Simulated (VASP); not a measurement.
**Sc: single point with PBE**

Crystal: Sc.

```
CELL_PARAMETERS angstrom
-1.81349 1.81349 1.81349
1.81349 -1.81349 1.81349
1.81349 1.81349 -1.81349
ATOMIC_POSITIONS crystal
Sc 0.00000 0.00000 0.00000
```

This isn't the form of Sc at room conditions, which is hcp.

```json
{
 "Program": "VASP 6.6.1",
 "Task": "single point",
 "Functional": "PBE",
 "Potentials or basis": "VASP PAW PBE potentials, release 64 (Sc_sv)",
 "Cutoff": "520 eV",
 "k mesh": "14 × 14 × 14",
 "Occupations": "fermi-dirac, width 0.05 eV",
 "Spin": "collinear spin",
 "Starting moments": "[1.0] μB",
 "Dipole correction": "no",
 "Further INCAR settings": "ALGO = Normal; EDIFF = 1e-07; NBANDS = 16"
}
```

```json
{
 "Pressure": "2.4 GPa",
 "Net moment": "0.00 μB per cell",
 "Valence electrons inside the program's atomic spheres": "Sc 9.40"
}
```

Levels at points of the mesh, in eV from the Fermi level:
Spin up:
| k point | band 3 | band 4 | band 5 | band 6 | band 7 | band 8 |
| --- | --- | --- | --- | --- | --- | --- |
| (0.00, 0.00, 0.00) | -27.90 | -27.90 | -5.30 | 1.49 | 1.49 | 1.49 |
| (0.50, 0.00, 0.00) | -28.04 | -27.90 | -1.83 | 0.27 | 0.51 | 2.93 |
| (0.50, 0.50, 0.50) | -28.20 | -28.20 | -1.30 | -1.30 | 4.01 | 4.01 |
Spin down:
```csv
k point,band 1,band 2,band 3,band 4,band 5,band 6,band 7,band 8,band 9,band 10
"(0.00, 0.00, 0.00)",-49.51,-27.90,-27.90,-27.90,-5.30,1.49,1.49,1.49,2.96,2.96
"(0.50, 0.00, 0.00)",-49.44,-28.34,-28.04,-27.90,-1.83,0.27,0.51,2.93,3.28,4.32
"(0.50, 0.50, 0.50)",-49.38,-28.20,-28.20,-28.20,-1.30,-1.30,4.01,4.01,4.01,6.39
```

Wall time 2.4 min on 1 thread of Intel Xeon 8259CL, with other jobs on the host, peak memory 0.19 GiB.
